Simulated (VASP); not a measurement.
# Ge in VASP: notebook, part 2 of 2

VASP 6.6.1.

## 5. Single point, r2SCAN

The input, POSCAR:

```
Ge
1.0
    4.0122815186      0.0000000000      0.0000000000
   -2.0061407593      3.4747377222      0.0000000000
    0.0000000000      0.0000000000     20.0950000000
Ge
4
Direct
    0.1666666667      0.3333333333      0.3975849119
    0.5000000000      1.0000000000      0.4339595951
    0.5000000000      1.0000000000      0.5660404754
    0.8333333333      0.6666666667      0.6024150180
```

The input, INCAR.step1:

```
  ALGO = Normal
  EDIFF = 1E-4
  ENCUT = 520
  GGA = PE
  ISMEAR = -1
  LASPH = True
  LCHARG = False
  LREAL = False
  LWAVE = True
  NBANDS = 36
  NELM = 60
  PREC = Accurate
  SIGMA = 0.02
```

The input, INCAR.step2:

```
  ALGO = Normal
  EDIFF = 1E-6
  ENCUT = 520
  ISIF = 2
  ISMEAR = -1
  ISTART = 1
  LASPH = True
  LCHARG = True
  LELF = True
  LMIXTAU = True
  LREAL = False
  LVHAR = True
  LWAVE = False
  METAGGA = R2SCAN
  NBANDS = 36
  NELM = 60
  PREC = Accurate
  SIGMA = 0.02
```

The input, KPOINTS:

```
k-points
0
Gamma
  9 9 1
```

Potentials or basis: VASP PAW PBE potentials, release 64 (Ge_d).

The run is started by

```sh
> cat potpaw_PBE.64/Ge_d/POTCAR > POTCAR
> cp INCAR.step1 INCAR
> mpirun -np 1 vasp_std > vasp.out
> cp INCAR.step2 INCAR
> mpirun -np 1 vasp_std > vasp.out
```

OUTCAR:

```text
EDIFF = 1E-6
   ENCUT = 520
   ISIF = 2
   ISMEAR = -1
   ISTART = 1
   LASPH = True
   LREAL = False
   METAGGA = R2SCAN
   NELM = 60
   PREC = Accurate

 ion  position               nearest neighbor table
   1  0.167  0.333  0.398-   2 2.43   2 2.43   2 2.43
   2  0.500  0.000  0.434-   1 2.43   1 2.43   1 2.43   3 2.65
   3  0.500  0.000  0.566-   4 2.43   4 2.43   4 2.43   2 2.65
   4  0.833  0.667  0.602-   3 2.43   3 2.43   3 2.43

  LATTYP: Found a hexagonal cell.
 ALAT       =     4.0122815186
 C/A-ratio  =     5.0083723953

  Lattice vectors:

 A1 = (   4.0122815186,   0.0000000000,   0.0000000000)
 A2 = (  -2.0061407593,   3.4747377222,   0.0000000000)
 A3 = (   0.0000000000,   0.0000000000,  20.0950000000)

Analysis of symmetry for initial positions (statically):
=====================================================================
 Subroutine PRICEL returns:
 Original cell was already a primitive cell.

 Routine SETGRP: Setting up the symmetry group for a
 hexagonal supercell.

 Subroutine GETGRP returns: Found 12 space group operations
 (whereof  4 operations were pure point group operations)
 out of a pool of 24 trial point group operations.

The static configuration has the point symmetry C_2h.
 The point group associated with its full space group is D_3d.

Analysis of symmetry for dynamics (positions and initial velocities):
=====================================================================
 Subroutine PRICEL returns:
 Original cell was already a primitive cell.

 Routine SETGRP: Setting up the symmetry group for a
 hexagonal supercell.

 Subroutine GETGRP returns: Found 12 space group operations
 (whereof  4 operations were pure point group operations)
 out of a pool of 24 trial point group operations.

The dynamic configuration has the point symmetry C_2h.
 The point group associated with its full space group is D_3d.

 Subroutine INISYM returns: Found 12 space group operations
 (whereof  4 operations are pure point group operations),
 and found     1 'primitive' translations

----------------------------------------------------------------------------------------

                                     Primitive cell

  volume of cell :     280.1570

  direct lattice vectors                    reciprocal lattice vectors
     4.012281519  0.000000000  0.000000000     0.249234755  0.143895753  0.000000000
    -2.006140759  3.474737722  0.000000000     0.000000000  0.287791505  0.000000000
     0.000000000  0.000000000 20.095000000     0.000000000  0.000000000  0.049763623

  length of vectors
     4.012281519  4.012281519 20.095000000     0.287791505  0.287791505  0.049763623

  position of ions in fractional coordinates (direct lattice)
     0.166666667  0.333333333  0.397584912
     0.500000000  0.000000000  0.433959595
     0.500000000  0.000000000  0.566040475
     0.833333333  0.666666667  0.602415018

  ion indices of the primitive-cell ions
   primitive index   ion index
                 1           1
                 2           2
                 3           3
                 4           4

----------------------------------------------------------------------------------------

 KPOINTS: k-points

Automatic generation of k-mesh.
 Grid dimensions read from file:
 generate k-points for:    9    9    1

 Generating k-lattice:

  Cartesian coordinates                     Fractional coordinates (reciprocal lattice)
     0.027692751  0.015988417  0.000000000     0.111111111  0.000000000  0.000000000
     0.000000000  0.031976834  0.000000000     0.000000000  0.111111111  0.000000000
     0.000000000  0.000000000  0.049763623     0.000000000  0.000000000  1.000000000

  Length of vectors
     0.031976834  0.031976834  0.049763623

  Shift w.r.t. Gamma in fractional coordinates (k-lattice)
     0.000000000  0.000000000  0.000000000

 Subroutine IBZKPT returns following result:
 ===========================================

 Found     12 irreducible k-points:

 Following reciprocal coordinates:
            Coordinates               Weight
  0.000000  0.000000  0.000000      1.000000
  0.111111  0.000000  0.000000      6.000000
  0.222222  0.000000  0.000000      6.000000
  0.333333  0.000000  0.000000      6.000000
  0.444444  0.000000  0.000000      6.000000
  0.111111  0.111111  0.000000      6.000000
  0.222222  0.111111  0.000000     12.000000
  0.333333  0.111111  0.000000     12.000000
  0.444444  0.111111  0.000000      6.000000
  0.222222  0.222222  0.000000      6.000000
  0.333333  0.222222  0.000000     12.000000
  0.333333  0.333333  0.000000      2.000000
   k-points           NKPTS =     12   k-points in BZ     NKDIM =     12   number of bands    NBANDS=     36
   number of dos      NEDOS =    301   number of ions     NIONS =      4
   total plane-waves  NPLWV = 135000
   dimension x,y,z NGX =    30 NGY =   30 NGZ =  150
   dimension x,y,z NGXF=    60 NGYF=   60 NGZF=  300
   ions per type =               4
   NGX,Y,Z   is equivalent  to a cutoff of  12.43, 12.43, 12.41 a.u.
   NGXF,Y,Z  is equivalent  to a cutoff of  24.86, 24.86, 24.82 a.u.
 SYSTEM =  unknown system
   PREC   = accura    normal or accurate (medium, high low for compatibility)
   ISTART =      1    job   : 0-new  1-cont  2-samecut
   ICHARG =      0    charge: 1-file 2-atom 10-const
   ISPIN  =      1    spin polarized calculation?
   LNONCOLLINEAR =      F non collinear calculations
   LSORBIT =      F    spin-orbit coupling
   LASPH  =      T    aspherical Exc in radial PAW
   ENCUT  =  520.0 eV  38.22 Ry    6.18 a.u.   7.46  7.46 37.36*2*pi/ulx,y,z
   NELM   =     60;   NELMIN=  2; NELMDL=  0     # of ELM steps
   EDIFF  = 0.1E-05   stopping-criterion for ELM
   LREAL  =      F    real-space projection
[... 7 lines left out ...]
   TEBEG  =    0.0;   TEEND  =   0.0 temperature during run
   PSTRESS=    0.0 pullay stress
   NELECT =      56.0000    total number of electrons
   NUPDOWN=      -1.0000    fix difference up-down
   EMIN   =  10.00;   EMAX   =-10.00  energy-range for DOS
   EFERMI =   0.00;   METHOD = LEGACY
   ISMEAR =    -1;   SIGMA  =   0.02  broadening in eV -4-tet -1-fermi 0-gaus
   EFERMI_NEDOS =   21; number of points for ismear=-14 and -15
   IALGO  =     38    algorithm
   IMIX   =      4    mixing-type and parameters
     AMIX     =   0.40;   BMIX     =  1.00
     AMIX_MAG =   1.60;   BMIX_MAG =  1.00
  volume/ion in A,a.u.               =      70.04       472.65
  Fermi-wavevector in a.u.,A,eV,Ry     =   0.957202  1.808850 12.466149  0.916236
  Thomas-Fermi vector in A             =   2.086199
   LORBIT       =      0    0 simple, 1 ext, 2 COOP (PROOUT), +10 PAW based schemes
   METAGGA = R2SCAN    functional components
   LHFCALC =     F    Hartree Fock is set to
   AEXX    =    0.0000 exact exchange contribution
   IVDW    =     0    specifies the selected vdW correction
   LEPSILON=     F    determine dielectric tensor
   LRPA    =     F    only Hartree local field effects (RPA)
 non-spin polarized calculation
  energy-cutoff  :      520.00
  volume of cell :      280.16
 maximum number of plane-waves:      7585
 NGX is ok and might be reduce to    30

 number of electron      56.0000029 magnetization

 Free energy of the ion-electron system (eV)
  ---------------------------------------------------
  ext. energy  EPLUGINS =         0.00000000
  ---------------------------------------------------
  free energy    TOTEN  =       -53.70979620 eV

  energy without entropy =      -53.70836392  energy(sigma->0) =      -53.70908006

 E-fermi :  -1.8746     XC(G=0):  -4.1043

 val. band max:       -1.8750104305   @ k =   0.3333   0.3333   0.0000
 cond. band min:      -1.5282438114   @ k =   0.3333   0.2222   0.0000
 fundamental gap:      0.3467666191
 Fermi energy:        -1.8745719637

 k-point     1 :       0.0000    0.0000    0.0000
  band No.  band energies     occupation
      1     -26.9659      2.00000
      2     -26.9584      2.00000
      3     -26.9584      2.00000
      4     -26.9423      2.00000
      5     -26.9423      2.00000
      6     -26.8942      2.00000
[... 28 lines left out ...]
     35       2.5283      0.00000
     36       2.9654      0.00000
[... 398 lines left out ...]
      6     -26.9094      2.00000
[... 28 lines left out ...]
     35       5.0204      0.00000
     36       5.4400      0.00000

------------------------ aborting loop because EDIFF is reached ----------------------------------------

  FORCE on cell =-STRESS in cart. coord.  units (eV):
  Direction    XX          YY          ZZ          XY          YZ          ZX
  --------------------------------------------------------------------------------------
  -------------------------------------------------------------------------------------
  Total       -0.3501958     -0.3501958     -0.0211513      0.0000000     -0.0000000      0.0000000
  in kB       -2.0027191     -2.0027191     -0.1209612      0.0000000     -0.0000000      0.0000000
  external PRESSURE =      -1.3754665 kB  Pullay stress =       0.0000000 kB

 VOLUME and BASIS-vectors are now :
 -----------------------------------------------------------------------------
  energy-cutoff  :      520.00
  volume of cell :      280.16
      direct lattice vectors                 reciprocal lattice vectors
     4.012281519  0.000000000  0.000000000     0.249234755  0.143895753  0.000000000
    -2.006140759  3.474737722  0.000000000     0.000000000  0.287791505  0.000000000
     0.000000000  0.000000000 20.095000000     0.000000000  0.000000000  0.049763623

 POSITION                                       TOTAL-FORCE (eV/Angst)
 -----------------------------------------------------------------------------------
      0.00000      1.15825      7.98947         0.000000     -0.000000     -0.011546
      2.00614      0.00000      8.72042         0.000000      0.000000      0.015509
      2.00614      0.00000     11.37458         0.000000     -0.000000     -0.015509
      2.00614      2.31649     12.10553        -0.000000      0.000000      0.011546
 -----------------------------------------------------------------------------------
    total drift:                                0.000000     -0.000000      0.000073

  FREE ENERGIE OF THE ION-ELECTRON SYSTEM (eV)
  ---------------------------------------------------
  free  energy   TOTEN  =       -53.7097962011 eV

  energy  without entropy=      -53.7083639224  energy(sigma->0) =      -53.70908006
```

It took 14 min on 1 thread of Intel Xeon Platinum 8259CL at 2.50GHz (Skylake/Cascade Lake), shared host; peak memory 0.42 GiB.

Results:

| Quantity | Value |
| --- | --- |
| Free energy | -53.7098 eV |
| Largest force | 0.016 eV/Å |
| Band gap on the k mesh | zero (filled and empty bands touch) |

Forces in eV/Å, atoms in the order of the input:
```
Ge   0.000  0.000 -0.012
Ge   0.000  0.000  0.016
Ge   0.000  0.000 -0.016
Ge   0.000  0.000  0.012
```

Caveat: there is no dipole correction, which matters where the two faces differ; the PAW data sets were made with another functional, which shifts forces and pressure a little.

## 6. Overview

| cell | dipole correction | gap on the mesh (eV) | largest force (eV/Å) |
| --- | --- | --- | --- |
| as given, atomic positions A | yes | none | 0.93 |
| as given, atomic positions B | yes | none | 0.02 |
| as given, atomic positions B | no | none | 0.02 |

Alike in all rows: task single point; level r2SCAN; potentials or basis VASP PAW PBE potentials, release 64 (Ge_d); no spin polarisation; k mesh 9 × 9 × 1; cutoff (eV) 520; smearing fermi-dirac 0.02 eV.

Caveats: the PAW data sets were made with another functional, which shifts forces and pressure a little; there is no dipole correction, which matters where the two faces differ (at least some runs).

Total energies depend on the potentials used, so only differences within one code and one set of settings carry meaning.

The gap in the log of VASP goes by the Fermi energy; the results here count the filled bands.